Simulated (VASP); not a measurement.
Here is a VASP 6.6.1 calculation.

File INCAR:

```
  ALGO = Fast
  EDIFF = 1E-6
  EDIFFG = -0.001
  ENCUT = 600
  GGA = CA
  IBRION = 2
  ISIF = 3
  ISMEAR = -1
  LASPH = T
  LCHARG = F
  LREAL = F
  LWAVE = F
  NELM = 100
  NSW = 80
  PREC = Accurate
  SIGMA = 0.15
```

Contents of KPOINTS:

```
k-points
0
Gamma
  18 18 10
```

Contents of POSCAR:

```
Rh
1.0
    2.6699684003      0.0000000000      0.0000000000
   -1.3349842001      2.3122604620      0.0000000000
    0.0000000000      0.0000000000      4.2988893628
Rh
2
Direct
    0.6666666667      0.3333333333      0.7500000000
    0.3333333333      0.6666666667      0.2500000000
```

Potentials or basis: VASP PAW LDA potentials, release 64 (Rh_pv).

Run with:

```sh
$ cat potpaw_LDA.64/Rh_pv/POTCAR > POTCAR
$ mpirun -np 1 vasp_std > vasp.out
```

Q: Estimate the relaxed cell.

A: a = 2.675 Å, b = 2.675 Å, c = 4.310 Å, α = 90.00°, β = 90.00°, γ = 120.00°.

Q: Estimate the space group after relaxing (to 0.1 Å).

A: P6_3/mmc (No. 194).

Q: Estimate the relaxed volume.

A: 13.35 Å³/atom.

Final structure:
```
CELL_PARAMETERS angstrom
2.67454 0.00000 0.00000
-1.33727 2.31622 0.00000
0.00000 0.00000 4.30998
ATOMIC_POSITIONS crystal
Rh 0.66667 0.33333 0.75000
Rh 0.33333 0.66667 0.25000
```

Time and hardware: the LDA cell relaxation behind this (2 atoms in its input) took 4.3 min on one MPI rank of Intel Xeon 6975P-C (Granite Rapids). The host was shared with other jobs, which can slow a run.
